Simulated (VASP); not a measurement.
# WC (P1) in VASP: notebook

The runs below take WC through single point, with PBE+D3(BJ).

Everything below comes from runs of VASP 6.6.1. Logs are shortened: lines on timing, memory, paths and dates and some standing lists are left out, and cuts for length are marked.

## Step 1: The cell of the first run

The typed cell holds 16 atoms: a = 6.065 Å, b = 5.253 Å, c = 5.928 Å, α = 90.00°, β = 90.00°, γ = 90.00°.

## Step 2: Single point, PBE+D3(BJ)

Contents of INCAR:

```
SYSTEM = WC
PREC     = Accurate       ! precision mode
ENCUT    = 520            ! plane-wave cutoff, eV
EDIFF    = 1E-6           ! SCF threshold, eV
ISMEAR   = -1             ! smearing method
SIGMA    = 0.17           ! smearing width, eV
LREAL    = Auto         
LASPH    = .True.         ! aspherical terms in the spheres
NELM     = 100            ! most SCF steps
ALGO     = Normal         ! electronic algorithm
ISIF     = 2              ! what is computed and relaxed
LWAVE    = .False.        ! write WAVECAR
LCHARG   = .True.         ! write CHGCAR
GGA      = PE             ! functional
IVDW     = 12             ! dispersion correction
LELF     = .True.         ! ELF
LVHAR    = .True.       
NBANDS   = 86             ! bands
```

Contents of KPOINTS:

```
Automatic mesh
0
Gamma
  2 3 2
  0 0 0
```

Contents of POSCAR:

```
WC
1.0
   -3.0325370000     -5.2525090000      0.0000000000
    4.5488060000     -2.6262540000      0.0000000000
    0.0000000000      0.0000000000      5.9284560000
W C
8 8
Direct
    0.7502876256      0.4982791056     -0.0368055359
    0.7637029981      0.5079261676      0.4799057292
    0.4747962061      0.0077024745     -0.0318126676
    0.5002185421      0.0013698621      0.4920336762
    0.2788766676      0.5164000867     -0.0041832140
    0.2316531491      0.5064398758      0.4789948681
   -0.0160794917      0.0182989440      0.0072531533
   -0.0042360110     -0.0083199547      0.5096099220
    0.4983209900      0.6854495092      0.2264839277
    0.4697876986      0.6117975966      0.7168476919
    0.2814047354      0.1790074741      0.2530338422
    0.2314742310      0.1614388853      0.7465687525
    0.0279399726      0.6995306023      0.2099028820
    0.0381689858      0.7049649648      0.7782970811
    0.7538520912      0.1652487178      0.2425589395
    0.7363206034      0.1586173325      0.7679233851
```

Potentials or basis: VASP PAW PBE potentials, release 64 (W_sv, C).

Run with:

```console
$ cat potpaw_PBE.64/W_sv/POTCAR potpaw_PBE.64/C/POTCAR > POTCAR
$ mpirun -np 1 vasp_std > vasp.out
```

OUTCAR:

```text
SYSTEM = WC
   PREC = Accurate
   ENCUT = 520
   EDIFF = 1E-6
   ISMEAR = -1
   LREAL = Auto
   LASPH = .True.
   NELM = 100
   ISIF = 2
   GGA = PE
   IVDW = 12
 IVDW          = 12

 ion  position               nearest neighbor table
   1  0.750  0.498  0.963-  16 2.13  10 2.32  14 2.33   9 2.40  15 2.41  13 2.47   2 2.87   5 2.87
                             7 2.90   2 3.06   3 3.07   7 3.09   3 3.15   5 3.21
   2  0.764  0.508  0.480-  15 2.29  10 2.33   9 2.39  13 2.48  16 2.51  14 2.64   6 2.84   1 2.87
                             8 2.91   4 3.05   8 3.06   1 3.06   4 3.10   6 3.23
   3  0.475  0.008  0.968-  16 2.13  12 2.13  11 2.24   9 2.29  15 2.49  10 2.56   4 2.83   5 2.85
                             5 2.93   7 2.99   1 3.07   7 3.10   4 3.11   1 3.15
   4  0.500  0.001  0.492-  11 2.15   9 2.29  15 2.30  16 2.33  12 2.38  10 2.45   3 2.83   8 3.01
                             2 3.05   8 3.06   6 3.07   2 3.10   3 3.11   6 3.11
   5  0.279  0.516  0.996-  10 2.08   9 2.10  14 2.19  13 2.20  11 2.34  12 2.40   3 2.85   1 2.87
                             6 2.88   3 2.93   6 3.08   7 3.17   7 3.19   1 3.21
   6  0.232  0.506  0.479-  10 2.09  11 2.20  13 2.26  14 2.37   9 2.40  12 2.41   2 2.84   5 2.88
                             8 2.93   8 3.06   4 3.07   5 3.08   4 3.11   2 3.23
   7  0.984  0.018  0.007-  13 2.08  15 2.12  14 2.16  16 2.19  12 2.28  11 2.47   1 2.90   8 2.95
                             8 2.98   3 2.99   1 3.09   3 3.10   5 3.17   5 3.19
   8  0.996  0.992  0.510-  12 2.19  14 2.21  15 2.34  13 2.36  16 2.36  11 2.51   2 2.91   6 2.93
                             7 2.95   7 2.98   4 3.01   2 3.06   4 3.06   6 3.06
   9  0.498  0.685  0.226-   5 2.10   3 2.29   4 2.29   2 2.39   1 2.40   6 2.40
  10  0.470  0.612  0.717-   5 2.08   6 2.09   1 2.32   2 2.33   4 2.45   3 2.56
  11  0.281  0.179  0.253-   4 2.15   6 2.20   3 2.24   5 2.34   7 2.47   8 2.51
  12  0.231  0.161  0.747-   3 2.13   8 2.19   7 2.28   4 2.38   5 2.40   6 2.41
  13  0.028  0.700  0.210-   7 2.08   5 2.20   6 2.26   8 2.36   1 2.47   2 2.48
  14  0.038  0.705  0.778-   7 2.16   5 2.19   8 2.21   1 2.33   6 2.37   2 2.64
  15  0.754  0.165  0.243-   7 2.12   2 2.29   4 2.30   8 2.34   1 2.41   3 2.49
  16  0.736  0.159  0.768-   1 2.13   3 2.13   7 2.19   4 2.33   8 2.36   2 2.51

  LATTYP: Found a simple orthorhombic cell.
 ALAT       =     5.2525085529
 B/A-ratio  =     1.1286904039
 C/A-ratio  =     1.1547005905

  Lattice vectors:

 A1 = (   4.5488060000,  -2.6262540000,   0.0000000000)
 A2 = (   0.0000000000,   0.0000000000,   5.9284560000)
 A3 = (  -3.0325370000,  -5.2525090000,   0.0000000000)

Analysis of symmetry for initial positions (statically):
=====================================================================
 Subroutine PRICEL returns:
 Original cell was already a primitive cell.

 Routine SETGRP: Setting up the symmetry group for a
 simple orthorhombic supercell.

 Subroutine GETGRP returns: Found  1 space group operations
 (whereof  1 operations were pure point group operations)
 out of a pool of  8 trial point group operations.

The static configuration has the point symmetry C_1 .

Analysis of symmetry for dynamics (positions and initial velocities):
=====================================================================
 Subroutine PRICEL returns:
 Original cell was already a primitive cell.

 Routine SETGRP: Setting up the symmetry group for a
 simple orthorhombic supercell.

 Subroutine GETGRP returns: Found  1 space group operations
 (whereof  1 operations were pure point group operations)
 out of a pool of  8 trial point group operations.

The dynamic configuration has the point symmetry C_1 .

 Subroutine INISYM returns: Found  1 space group operations
 (whereof  1 operations are pure point group operations),
 and found     1 'primitive' translations

----------------------------------------------------------------------------------------

                                     Primitive cell

  volume of cell :     188.8620

[... 42 lines left out ...]
   TEBEG  =    0.0;   TEEND  =   0.0 temperature during run
   PSTRESS=    0.0 pullay stress
   NELECT =     144.0000    total number of electrons
   NUPDOWN=      -1.0000    fix difference up-down
   EMIN   =  10.00;   EMAX   =-10.00  energy-range for DOS
   EFERMI =   0.00;   METHOD = LEGACY
   ISMEAR =    -1;   SIGMA  =   0.17  broadening in eV -4-tet -1-fermi 0-gaus
   EFERMI_NEDOS =   21; number of points for ismear=-14 and -15
   IALGO  =     38    algorithm
   IMIX   =      4    mixing-type and parameters
     AMIX     =   0.40;   BMIX     =  1.00
     AMIX_MAG =   1.60;   BMIX_MAG =  1.00
  volume/ion in A,a.u.               =      11.80        79.66
  Fermi-wavevector in a.u.,A,eV,Ry     =   1.495596  2.826266 30.433592  2.236806
  Thomas-Fermi vector in A             =   2.607720
   LORBIT       =      0    0 simple, 1 ext, 2 COOP (PROOUT), +10 PAW based schemes
   GGA     = PE    functional components
   LHFCALC =     F    Hartree Fock is set to
   AEXX    =    0.0000 exact exchange contribution
   IVDW    =    12    specifies the selected vdW correction
   LEPSILON=     F    determine dielectric tensor
   LRPA    =     F    only Hartree local field effects (RPA)
 non-spin polarized calculation
  energy-cutoff  :      520.00
  volume of cell :      188.86
 maximum number of plane-waves:      5096
 NGX is ok and might be reduce to    48

 number of electron     144.0000004 magnetization

 Free energy of the ion-electron system (eV)
  ---------------------------------------------------
  ext. energy  EPLUGINS =         0.00000000
  ---------------------------------------------------
  free energy    TOTEN  =      -173.14086603 eV

  energy without entropy =     -172.76029576  energy(sigma->0) =     -172.95058089

 E-fermi :   9.6619     XC(G=0): -13.0727

 val. band max:        9.5947044942   @ k =   0.5000   0.0000   0.5000
 cond. band min:       9.7206834182   @ k =   0.0000   0.0000   0.5000
 fundamental gap:      0.1259789240
 Fermi energy:         9.6619182192

 k-point     1 :       0.0000    0.0000    0.0000
  band No.  band energies     occupation
      1     -64.9295      2.00000
      2     -64.9013      2.00000
      3     -64.8949      2.00000
      4     -64.8653      2.00000
      5     -64.8092      2.00000
      6     -64.7338      2.00000
[... 685 lines left out ...]
     83      12.5313      0.00000
     84      12.8221      0.00000
 [bands above 84 left out]

------------------------ aborting loop because EDIFF is reached ----------------------------------------

 Edisp (eV)   -6.47301

 E8    (eV) :    -2.9656

  FORCE on cell =-STRESS in cart. coord.  units (eV):
  Direction    XX          YY          ZZ          XY          YZ          ZX
  --------------------------------------------------------------------------------------
  -------------------------------------------------------------------------------------
  Total     -33.50640   -32.21065   -42.33089    -0.12366     0.10143    -0.35490
  in kB    -284.24569  -273.25341  -359.10663    -1.04908     0.86046    -3.01071
  external pressure =     -305.54 kB  Pullay stress =        0.00 kB

 VOLUME and BASIS-vectors are now :
 -----------------------------------------------------------------------------
  energy-cutoff  :      520.00
  volume of cell :      188.86
      direct lattice vectors                 reciprocal lattice vectors
    -3.032537000 -5.252509000  0.000000000    -0.082439206 -0.142788914  0.000000000
     4.548806000 -2.626254000  0.000000000     0.164878444 -0.095192599  0.000000000
     0.000000000  0.000000000  5.928456000     0.000000000  0.000000000  0.168677983

 POSITION                                       TOTAL-FORCE (eV/Angst)
 -----------------------------------------------------------------------------------
     -0.00870     -5.24950      5.71026         0.871158     -0.706852      2.581907
     -0.00550     -5.34530      2.84510         0.169543      1.798192      0.028699
     -1.40480     -2.51410      5.73986        -1.161444     -1.691039      3.019621
     -1.51070     -2.63100      2.91700        -0.288107      0.267409     -0.947780
      1.50330     -2.82100      5.90366         0.282059      3.804945     -0.664387
      1.60120     -2.54680      2.83970        -1.181399     -1.198923      0.397845
[... 8 lines left out ...]
     -1.53440     -4.39360      1.43800         1.170025     -0.057537      0.813658
     -1.51140     -4.28410      4.55260        -0.207906     -0.401468     -2.294797
 -----------------------------------------------------------------------------------
    total drift:                                0.005444     -0.009082     -0.007769

  FREE ENERGIE OF THE ION-ELECTRON SYSTEM (eV)
  ---------------------------------------------------
  free  energy   TOTEN  =      -179.6138723607 eV

  energy  without entropy=     -179.2333020879  energy(sigma->0) =     -179.42358722
```

It took 2.9 min on 1 thread of AMD EPYC 9R45 (Zen 5), shared host; peak memory 0.3 GiB.

Results:

* Free energy: -179.6139 eV
* Pressure: -30.6 GPa
* Largest force: 4.105 eV/Å
* Band gap on the k mesh: zero (bands 72 and 73 overlap by 0.30 eV)
* Dispersion energy per atom: -0.405 eV

Forces on the atoms (eV/Å):
```
W    0.871 -0.707  2.582
W    0.170  1.798  0.029
W   -1.161 -1.691  3.020
W   -0.288  0.267 -0.948
W    0.282  3.805 -0.664
W   -1.181 -1.199  0.398
W   -1.103 -1.592 -1.487
W    1.108 -1.036 -1.702
C   -0.673 -0.709  0.827
C    1.008 -3.979 -0.068
C    0.899  1.329 -0.476
C    0.133 -0.630 -0.568
C   -0.578  1.899  2.591
C   -0.448  2.903 -2.051
C    1.170 -0.058  0.814
C   -0.208 -0.401 -2.295
```

Stress tensor (GPa, compression positive):
```
-28.42  -0.10  -0.30
 -0.10 -27.33   0.09
 -0.30   0.09 -35.91
```

Levels at points of the mesh, in eV from the Fermi level:
```csv
k point,band 69,band 70,band 71,band 72,band 73,band 74,band 75,band 76
"(0.00, 0.00, 0.00)",-0.85,-0.61,-0.31,-0.21,0.23,0.61,1.05,1.34
"(0.50, 0.00, 0.00)",-1.03,-0.73,-0.35,0.23,0.35,0.49,0.68,0.85
"(0.00, 0.00, 0.50)",-1.01,-0.69,-0.32,0.06,0.28,0.38,0.61,0.86
"(0.50, 0.00, 0.50)",-1.09,-0.95,-0.76,-0.63,-0.07,0.19,0.41,0.55
```

Caveat: the k points lie up to 0.53 Å⁻¹ apart; spin-orbit coupling is left out, which moves the levels of the heavy elements; forces of over 1 eV/Å act on the atoms, so gaps and moduli don't describe the material at rest.

## Step 3: Single point, PBE+D3(BJ)

Contents of INCAR:

```
PREC     = Accurate       # precision mode
ENCUT    = 520            # plane-wave cutoff, eV
EDIFF    = 1E-6           # SCF threshold, eV
ISMEAR   = -1             # smearing method
SIGMA    = 0.17           # smearing width, eV
LREAL    = Auto         
LASPH    = True           # aspherical terms in the spheres
NELM     = 60             # most SCF steps
ALGO     = Normal         # electronic algorithm
ISIF     = 2              # what is computed and relaxed
LWAVE    = False          # write WAVECAR
LCHARG   = True           # write CHGCAR
GGA      = PE             # functional
IVDW     = 12             # dispersion correction
LELF     = True           # ELF
LVHAR    = True         
NBANDS   = 86             # bands
```

Contents of KPOINTS:

```
regular mesh
0
Gamma
  2 3 2
```

Contents of POSCAR:

```
WC
1.0
   -3.0325370000     -5.2525090000      0.0000000000
    4.5488060000     -2.6262540000      0.0000000000
    0.0000000000      0.0000000000      5.9284560000
W C
8 8
Direct
    0.7534898290      0.4830027452     -0.0075061702
    0.7371224249      0.4778508969      0.5010916839
    0.4589442471      0.0136663138      0.0011807459
    0.4790644971     -0.0231091823      0.5026097858
    0.2665927626      0.5050231680     -0.0355573188
    0.2366788008      0.5136374733      0.4861130790
   -0.0170261768     -0.0262997611     -0.0132580895
   -0.0338912838      0.0201862704      0.4678621213
    0.4885541545      0.6752450093      0.2372455830
    0.5122288027      0.6267914694      0.7299202356
    0.2218498139      0.1625630482      0.3061842746
    0.2368526051      0.1901299569      0.7438530369
   -0.0020108303      0.6508745553      0.2364190609
   -0.0352267674      0.6582108634      0.7339685071
    0.7144374982      0.1683426701      0.2727016950
    0.7194770424      0.0838991049      0.7753452164
```

Potentials or basis: VASP PAW PBE potentials, release 64 (W_sv, C).

Run with:

```console
$ cat potpaw_PBE.64/W_sv/POTCAR potpaw_PBE.64/C/POTCAR > POTCAR
$ mpirun -np 1 vasp_std > vasp.out
```

Run time: 2.8 min. Hardware: 1 thread of AMD EPYC 9R45 (Zen 5), shared host; peak memory 0.3 GiB.

Results (log left out):

| Quantity | Value |
| --- | --- |
| Free energy | -179.2722 eV |
| Pressure | -28.2 GPa |
| Largest force | 5.769 eV/Å |
| Band gap on the k mesh | 0.05 eV (least direct gap 0.14 eV) |
| Dispersion energy per atom | -0.405 eV |

Forces on the atoms (eV/Å):
```
W    0.377  1.208  0.386
W    1.815 -1.219 -1.897
W   -1.741 -0.893  0.319
W    1.056 -1.146 -0.286
W    1.354  1.939  2.638
W   -1.587  1.115  0.370
W    0.862 -0.330 -0.002
W   -3.527  1.711  4.232
C   -0.603  0.443  0.318
C    1.894  1.130  0.734
C   -0.402 -1.907 -3.896
C   -1.479  1.098  0.038
C    1.082  0.245 -0.226
C   -0.986 -1.588  0.443
C   -0.449  0.291 -2.039
C    2.335 -2.095 -1.131
```

Stress tensor (GPa, compression positive):
```
-26.46  -0.89   1.49
 -0.89 -25.22   0.07
  1.49   0.07 -32.93
```

Levels at points of the mesh, in eV from the valence-band top:
```
           k point  band 68  band 69  band 70  band 71  band 72  band 73  band 74  band 75  band 76  band 77
(0.00, 0.00, 0.00)    -0.98    -0.69    -0.46    -0.22    -0.09     0.05     0.52     1.08     1.39     1.76
(0.50, 0.00, 0.00)    -1.21    -0.84    -0.81    -0.31    -0.05     0.32     0.37     0.48     0.80     1.14
(0.00, 0.00, 0.50)    -1.06    -1.00    -0.79    -0.05     0.00     0.32     0.64     0.65     0.95     1.46
(0.50, 0.00, 0.50)    -1.09    -0.96    -0.85    -0.72    -0.56     0.05     0.12     0.29     0.65     1.86
```

Caveat: the k points lie up to 0.53 Å⁻¹ apart; spin-orbit coupling is left out, which moves the levels of the heavy elements; forces of over 1 eV/Å act on the atoms, so gaps and moduli don't describe the material at rest.

## Step 4: Single point, PBE+D3(BJ)

Contents of INCAR:

```
PREC = Accurate
ENCUT = 520
EDIFF = 1E-7
ISMEAR = -1
SIGMA = 0.17
LREAL = Auto
LASPH = True
NELM = 60
ALGO = Normal
ISIF = 2
LWAVE = False
LCHARG = False
GGA = PE
IVDW = 12
NBANDS = 86
```

KPOINTS is that of step 3.

Contents of POSCAR:

```
WC
1.0
   -3.0325370000     -5.2525090000      0.0000000000
    4.5488060000     -2.6262540000      0.0000000000
    0.0000000000      0.0000000000      5.9284560000
W C
8 8
Direct
    0.6763954396      0.4688910007      0.0015687052
    0.7205844339      0.4936018281      0.5078219354
    0.5006906984     -0.0314449400      0.0029181291
    0.4576107415     -0.0107013785      0.5208607435
    0.1889433663      0.5075568730     -0.0103399604
    0.2430153849      0.4959000552      0.5156148582
   -0.0290601564      0.0157786462      0.0051109429
   -0.0263004824      0.0017681154      0.5048363351
    0.4584251346      0.6314384879      0.2516506827
    0.4776375127      0.6932705923      0.7600292555
    0.2242732957      0.1248936682      0.2618894363
    0.2158279368      0.1665725476      0.7595400894
   -0.0186296354      0.7183434381      0.2414625326
   -0.0199623986      0.6418087049      0.7125970067
    0.7243415006      0.1652504858      0.2761089903
    0.7200837267      0.1779545103      0.7624076151
```

Run with:

```console
$ cat potpaw_PBE.64/W_sv/POTCAR potpaw_PBE.64/C/POTCAR > POTCAR
$ mpirun -np 1 vasp_std > vasp.out
```

It took 3 min on 1 thread of AMD EPYC 9R45 (Zen 5), shared host; peak memory 0.3 GiB.

The run converged. Its results:

```yaml
Free_energy: -179.8813 eV
Pressure: -29.2 GPa
Largest_force: 4.650 eV/Å
Band_gap_on_the_k_mesh: zero (bands 72 and 73 overlap by 0.33 eV)
Dispersion_energy_per_atom: -0.405 eV
```

Forces on the atoms (eV/Å):
```
W   -0.106 -3.845  1.198
W    0.354  0.096 -0.754
W    3.727  1.745  2.164
W    0.059 -2.058 -2.028
W   -1.227 -1.495  1.965
W    0.680  2.211 -1.844
W   -0.572 -0.081  0.219
W   -0.559  0.434  0.045
C    0.844 -0.899 -0.055
C   -2.390  2.106 -0.889
C    1.457 -0.999 -0.148
C   -0.366 -0.288 -0.441
C   -2.538  2.126  0.485
C    1.678 -0.483  1.728
C   -0.066  0.579 -0.881
C   -0.976  0.852 -0.763
```

Stress tensor (GPa, compression positive):
```
-25.85  -1.70   0.74
 -1.70 -27.04   0.38
  0.74   0.38 -34.57
```

Levels at points of the mesh, in eV from the Fermi level:
```tsv
k point	band 70	band 71	band 72	band 73	band 74	band 75
(0.00, 0.00, 0.00)	-0.65	-0.20	-0.07	0.08	0.57	0.92
(0.50, 0.00, 0.00)	-0.78	-0.41	0.10	0.22	0.32	0.71
(0.00, 0.00, 0.50)	-0.70	-0.12	0.16	0.25	0.35	0.50
(0.50, 0.00, 0.50)	-0.81	-0.70	-0.55	-0.17	0.24	0.59
```

Caveat: the k points lie up to 0.53 Å⁻¹ apart; spin-orbit coupling is left out, which moves the levels of the heavy elements; forces of over 1 eV/Å act on the atoms, so gaps and moduli don't describe the material at rest.

## Step 5: The runs side by side

```csv
cell,gap on the mesh (eV),pressure (GPa),largest force (eV/Å)
"as given, atomic positions A",none,-30.6,4.10
"as given, atomic positions B",0.05,-28.2,5.77
"as given, atomic positions C",none,-29.2,4.65
```

Alike in all rows: task single point; level PBE+D3(BJ); potentials or basis VASP PAW PBE potentials, release 64 (W_sv, C); no spin polarisation; k mesh 2 × 3 × 2; cutoff (eV) 520; smearing fermi-dirac 0.17 eV.

Caveats: all runs use coarse meshes; spin-orbit coupling is left out, which moves the levels of the heavy elements; forces of over 1 eV/Å act on the atoms, so gaps and moduli don't describe the material at rest.

Total energies depend on the potentials used, so only differences within one code and one set of settings carry meaning.

The gap in the log of VASP goes by the Fermi energy; the results here count the filled bands.